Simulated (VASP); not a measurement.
AlAs:

```
Al As
1.0
     0.00000    2.79464    2.79464
     2.79464    0.00000    2.79464
     2.79464    2.79464    0.00000
Al As
1 1
Direct
  0.00000 0.00000 0.00000
  0.25000 0.25000 0.25000
```

This cell differs from its parent crystal: strain -1.6%.

Base run:

```yaml
Program: VASP 6.6.1
Functional: r2SCAN
Potentials_or_basis: VASP PAW PBE potentials, release 64 (Al, As)
Cutoff: 550 eV
k_mesh: 8 × 8 × 8
Occupations: gaussian, width 0.01 eV
Spin: no spin polarisation
```

Its results: band gap on the k mesh 1.73 eV (least direct gap 3.04 eV); pressure 3.9 GPa.

Problem. The run is repeated on the same cell with these changes: functional from r2SCAN to HSE06; cutoff from 550 eV to 400 eV; k mesh from 8 × 8 × 8 to 6 × 6 × 6. What comes out?

Solution. Band gap on the k mesh 2.02 eV (least direct gap 3.27 eV); pressure 3.9 GPa.

Several settings changed at once.

Caveats: the cell stands under pressure; the PAW data sets were made with another functional, which shifts forces and pressure a little.

A k mesh can miss the band edges.

Wall time of the runs with 2 atoms in the input: r2SCAN single point, 50 s; HSE06 single point, 6.3 min. They ran on one MPI rank of AMD EPYC 7R13 (Zen 3). Launch command: `mpirun -np 1 vasp_std > vasp.out`. The times give a sense of scale, and aren't a controlled comparison. The hosts were shared with other jobs.
